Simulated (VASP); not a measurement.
Wanted: the native input for a VASP 6.6.1 run.

```yaml
Task: single point
Functional: LDA
Potentials_or_basis: VASP PAW LDA potentials, release 64 (Ga_d, N)
Cutoff: 520 eV
k_mesh: 8 × 6 × 6
Occupations: gaussian, width 0.05 eV
Spin: no spin polarisation
Dipole_correction: no
Further_INCAR_settings: ALGO = Normal; EDIFF = 1e-06; NBANDS = 46
```

The structure of GaN lies in POSCAR:

```
GaN
1.0
   -3.1515767111      0.0000000000      0.0000000000
    0.0000000000      0.0000000000     -5.1382481593
    0.0000000000     -5.4586909876      0.0000000000
Ga N
4 4
Direct
    0.5000000000      0.0011043147      0.1699292470
    0.0000000000     -0.0014768547      0.6634056304
    0.0000000000      0.4985231453      0.3365943696
    0.5000000000      0.5011043147      0.8300707530
    0.5000000000      0.6281176979      0.1671433188
    0.0000000000      0.6293154868      0.6661995100
    0.0000000000      0.1293154868      0.3338004900
    0.5000000000      0.1281176979      0.8328566812
```

This cell differs from its parent crystal: atoms displaced along several vibrational modes.

These files were run (other wordings do the same):

INCAR

```
PREC = Accurate
ENCUT = 520
EDIFF = 1E-6
ISMEAR = 0
SIGMA = 0.05
LREAL = False
LASPH = True
NELM = 60
ALGO = Normal
ISIF = 2
LWAVE = False
LCHARG = False
NBANDS = 46
```

KPOINTS

```
regular mesh
0
Gamma
  8 6 6
```

Potentials or basis: VASP PAW LDA potentials, release 64 (Ga_d, N).

Command:

```console
$ cat potpaw_LDA.64/Ga_d/POTCAR potpaw_LDA.64/N/POTCAR > POTCAR
$ mpirun -np 1 vasp_std > vasp.out
```

It gave:

* Pressure: 1.2 GPa
* Largest force: 0.722 eV/Å
* Band gap on the k mesh: 2.11 eV

Caveat: the cell differs from its parent crystal (atoms displaced along several vibrational modes).

It took 3.8 min on 1 thread of Intel(R) Xeon(R) Platinum 8259CL CPU @ 2.50GHz (Skylake/Cascade Lake), with other jobs on the host, peak memory 0.33 GiB.
